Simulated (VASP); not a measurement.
Input of a VASP 6.6.1 run:

The input INCAR:

```
  PREC = Accurate
  ENCUT = 400
  EDIFF = 1E-6
  ISMEAR = -1
  SIGMA = 0.1
  LREAL = F
  LASPH = T
  NELM = 120
  ALGO = Normal
  ISIF = 2
  LWAVE = F
  LCHARG = F
  GGA = PE
  NBANDS = 65
  GGA_COMPAT = F
```

The input KPOINTS:

```
Automatic mesh
0
Gamma
  4 3 2
  0.5 0 0
```

File POSCAR:

```
BaZn3GaSiHBr6
1.0
    4.6357060000      0.0078640000      0.0052890000
    0.0129750000      7.6812210000     -0.0281670000
    0.0111770000     -0.0360840000      9.7885780000
Ba H Si Ga Zn Br
1 1 1 1 3 6
Direct
    0.3885570000      0.5520720000      0.1224400000
    0.2627020000      0.2243490000      0.1229780000
    0.8412180000      0.8980830000      0.1201340000
    0.9239350000      0.2226600000      0.1297720000
    0.7326500000      0.6875470000      0.3677660000
    0.2278880000      0.4363990000      0.6223060000
    0.7337090000      0.1748460000      0.8568010000
    0.2256480000      0.4477370000      0.3758490000
    0.7427020000      0.1899690000      0.6173750000
    0.2292970000      0.9117780000      0.8745120000
    0.2442440000      0.9443060000      0.3765260000
    0.7398730000      0.6834360000      0.6233600000
    0.2432880000      0.4524050000      0.8697730000
```

Potentials or basis: VASP PAW PBE potentials, release 64 (Ba_sv, H, Si, Ga_d, Zn, Br).

The run is started by

```console
$ cat potpaw_PBE.64/Ba_sv/POTCAR potpaw_PBE.64/H/POTCAR potpaw_PBE.64/Si/POTCAR potpaw_PBE.64/Ga_d/POTCAR potpaw_PBE.64/Zn/POTCAR potpaw_PBE.64/Br/POTCAR > POTCAR
$ mpirun -np 1 vasp_std > vasp.out
```

Q: Predict the pressure.

A: 2.3 GPa.

Q: Predict the band gap on the k mesh.

A: Zero (bands 53 and 54 overlap by 0.11 eV).

Stress tensor (GPa, compression positive):
```
0.24 0.93 0.61
0.93 0.79 0.20
0.61 0.20 5.80
```

Caveat: spin-orbit coupling is left out, which moves the levels of the heavy elements.

The PBE single point behind this (13 atoms in its input) took 2.3 min (wall time) on one MPI rank of Intel Xeon 6975P-C (Granite Rapids). The host was shared with other jobs.
